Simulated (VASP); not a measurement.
InP, 2 atoms in the cell. The cell holds a slab with vacuum, 2 atoms: a = 4.278 Å, b = 4.278 Å, c = 28.000 Å, α = 90.00°, β = 90.00°, γ = 120.00°. 

```yaml
Program: VASP 6.6.1
Task: single point
Functional: PBE
Dispersion: D3(BJ)
Potentials_or_basis: VASP PAW PBE potentials, release 64 (In_d, P)
Cutoff: 400 eV
k_mesh: 9 × 9 × 1
Occupations: gaussian, width 0.02 eV
Spin: no spin polarisation
Dipole_correction: yes
Further_INCAR_settings: ALGO = Normal; EDIFF = 1e-06; NBANDS = 16; NELMDL = -8
```

Potentials or basis: VASP PAW PBE potentials, release 64 (In_d, P).

Command:

```bash
$ cat potpaw_PBE.64/In_d/POTCAR potpaw_PBE.64/P/POTCAR > POTCAR
$ mpirun -np 1 vasp_std > vasp.out
```

Hardware: 1 thread of Intel Xeon 8481C, with other jobs on the host.

Q: Estimate the wall time of this run.

A: Wall time 69 s on 1 thread of Intel Xeon 8481C, on a shared host, peak memory 0.41 GiB. Counts: scf iterations 26, k points 12.
